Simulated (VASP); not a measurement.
**CoO: single point with PBE+U**

CoO:

```
CELL_PARAMETERS angstrom
2.61615 0.00000 0.00000
0.00000 2.61615 0.00000
0.00000 0.00000 5.23231
ATOMIC_POSITIONS crystal
Co 0.00000 0.00000 0.00000
Co 0.00000 0.00000 0.50000
O 0.50000 0.50000 0.25000
O 0.50000 0.50000 0.75000
```

```
Program                : VASP 6.6.1
Task                   : single point
Functional             : PBE
Potentials or basis    : VASP PAW PBE potentials, release 64 (Co, O)
Cutoff                 : 520 eV
k mesh                 : 16 × 16 × 8
Occupations            : gaussian, width 0.05 eV
Spin                   : collinear spin, antiferromagnetic start
Starting moments       : [3.0, -3.0, 0.0, 0.0] μB
Hubbard terms          : Co d U = 7.0 eV
Dipole correction      : no
Further INCAR settings : ALGO = Normal; EDIFF = 1e-07; NBANDS = 27
```

```json
{
  "Pressure": "3.4 GPa",
  "Band gap on the k mesh": "1.89 eV",
  "Net moment": "0.00 μB per cell",
  "Site moments": "Co +2.78, -2.78; O +0.00 μB",
  "Valence electrons inside the program's atomic spheres": "Co 7.80; O 4.99"
}
```

Stress tensor (GPa, compression positive):
```
3.16 0.00 0.00
0.00 3.16 0.00
0.00 0.00 3.82
```

Levels at points of the mesh, in eV from the valence-band top:
Spin up:
```
           k point  band 13  band 14  band 15  band 16  band 17  band 18
(0.00, 0.00, 0.00)    -1.16    -0.56    -0.56     1.89     4.15     4.43
(0.50, 0.00, 0.00)    -0.66    -0.64    -0.17     3.77     3.89     4.06
(0.50, 0.50, 0.00)    -2.66    -2.65    -0.17     4.07     4.28     4.28
(0.00, 0.00, 0.50)    -1.23    -0.47    -0.47     4.15     4.37     4.37
(0.50, 0.00, 0.50)    -2.40    -0.81     0.00     3.48     3.74     4.07
(0.50, 0.50, 0.50)    -2.72    -2.65    -0.79     3.82     3.82     4.36
```
Spin down:
| k point | band 11 | band 12 | band 13 | band 14 | band 15 | band 16 | band 17 | band 18 | band 19 | band 20 |
| --- | --- | --- | --- | --- | --- | --- | --- | --- | --- | --- |
| (0.00, 0.00, 0.00) | -1.16 | -1.16 | -1.16 | -0.56 | -0.56 | 1.89 | 4.15 | 4.43 | 4.43 | 7.22 |
| (0.50, 0.00, 0.00) | -3.82 | -2.48 | -0.66 | -0.64 | -0.17 | 3.77 | 3.89 | 4.06 | 6.00 | 7.22 |
| (0.50, 0.50, 0.00) | -2.66 | -2.66 | -2.66 | -2.65 | -0.17 | 4.07 | 4.28 | 4.28 | 6.01 | 7.66 |
| (0.00, 0.00, 0.50) | -2.76 | -1.23 | -1.23 | -0.47 | -0.47 | 4.15 | 4.37 | 4.37 | 4.38 | 4.69 |
| (0.50, 0.00, 0.50) | -3.23 | -2.41 | -2.40 | -0.81 | 0.00 | 3.48 | 3.74 | 4.07 | 7.47 | 8.19 |
| (0.50, 0.50, 0.50) | -2.81 | -2.81 | -2.72 | -2.65 | -0.79 | 3.82 | 3.82 | 4.36 | 6.31 | 6.87 |

Eigenvalues of the final occupation matrices:
```csv
site,spin,trace,eigenvalues
site 1 d,1,4.97,0.98 0.98 1.01 1.01 1.01
site 1 d,2,2.20,0.08 0.08 0.09 0.97 0.97
site 2 d,1,2.20,0.08 0.08 0.09 0.97 0.97
site 2 d,2,4.97,0.98 0.98 1.01 1.01 1.01
```

Wall time 7.4 min on 1 thread of Intel Xeon 8481C (shared host), peak memory 0.4 GiB.

Caveat: the cell stands under pressure. The state reached can hang on the start; a lower one may exist.
